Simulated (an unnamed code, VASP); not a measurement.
## In3GaP2: VASP beside the unnamed code

Contents of INCAR:

```
  PREC = Accurate
  ENCUT = 600
  EDIFF = 1E-6
  ISMEAR = 0
  SIGMA = 0.1
  LREAL = F
  LASPH = T
  NELM = 80
  ALGO = Normal
  ISIF = 3
  LWAVE = F
  LCHARG = F
  GGA = PE
  IBRION = 2
  NSW = 90
  EDIFFG = -0.04
```

File KPOINTS:

```
regular mesh
0
Gamma
  3 3 4
```

File POSCAR:

```
In3GaP2
1.0
    6.1751448800      0.0000000000      0.0000000000
   -3.0875724400      5.3478323400      0.0000000000
    0.0000000000      0.0000000000      4.9674010200
In Ga P
3 1 2
Direct
    0.5000000000      0.0000000000      0.0000000000
    0.0000000000      0.5000000000      0.0000000000
    0.5000000000      0.5000000000      0.0000000000
    0.0000000000      0.0000000000      0.0000000000
    0.3333333300      0.6666666700      0.0000000000
    0.6666666700      0.3333333300      0.0000000000
```

Input for the unnamed code:

```yaml
crystal:
  lattice:
    - [6.17514488, 0.0, 0.0]
    - [-3.08757244, 5.34783234, 0.0]
    - [0.0, 0.0, 4.96740102]
  atoms:
    - { symbol: In, position: [0.5, 0.0, 0.0] }
    - { symbol: In, position: [0.0, 0.5, 0.0] }
    - { symbol: In, position: [0.5, 0.5, 0.0] }
    - { symbol: Ga, position: [0.0, 0.0, 0.0] }
    - { symbol: P, position: [0.33333333, 0.66666667, 0.0] }
    - { symbol: P, position: [0.66666667, 0.33333333, 0.0] }
basis:
  ecutwfc: 420
kpoints:
  mp_grid: { grid: [3, 3, 4] }
hamiltonian:
  xc: pbe
scf:
  occupations: { method: gaussian, width: 0.1 }
  lower_state_search: "off"
output:
  forces: true
  stress: true
  eigenvalues: true
relax:
  adjacent_minimum: "off"
  f_tol: 0.04
  max_steps: 70
  cell: { stress_tol: 0.4 }
```

Alike in both runs: task relaxation of cell and atoms; functional PBE; k mesh 3 × 3 × 4; occupations gaussian, width 0.1 eV; no spin polarisation.

|  | VASP | unnamed code |
| --- | --- | --- |
| version | VASP 6.6.1 | unnamed code |
| potentials or method | VASP PAW PBE potentials, release 64 (In_d, Ga_d, P), cutoff 600 eV | scalar-relativistic, plane waves, PAW |
| valence electrons in the cell | 62 | 62 |

The unnamed code gave:

```
gap on the k mesh at the Fermi level, each at its own relaxed structure (eV) : none
relaxed volume (Å³/atom)                                                     : 32.84
relaxed cell length with the largest relative difference (Å)                 : 2.984
```

Question: What did VASP give for the same quantities?

Answer: gap on the k mesh at the Fermi level, each at its own relaxed structure (eV): none; relaxed volume (Å³/atom): 52.25; relaxed cell length with the largest relative difference (Å): 4.946.

A gap of «none» marks a metal or a gap that the smearing closes. One of these differences is far larger than is usual between the two programs; its cause wasn't traced.

The k mesh is coarse, so the values compare programs but aren't converged. Noted on VASP's run: the volume moved by over 15 %.

How long it took:

|  | VASP | unnamed code |
| --- | --- | --- |
| wall time | not given | 256 s |
| run on | 1 core | 1 thread |
| processor | Intel Xeon 6975P-C (Granite Rapids) | Intel Xeon at 2.5 GHz (Skylake/Cascade Lake) |
| launch command | `mpirun -np 1 vasp_std > vasp.out` | `dft run input.yaml --threads 1 --pin off --max-ram 2560MiB --backend cpu --events-out ev --progress --plain --runs-dir out` |

Each run was timed once on a shared host, so it is rough. The unnamed code's time covers its whole relaxation, of 21 steps. The unnamed code was a development build.
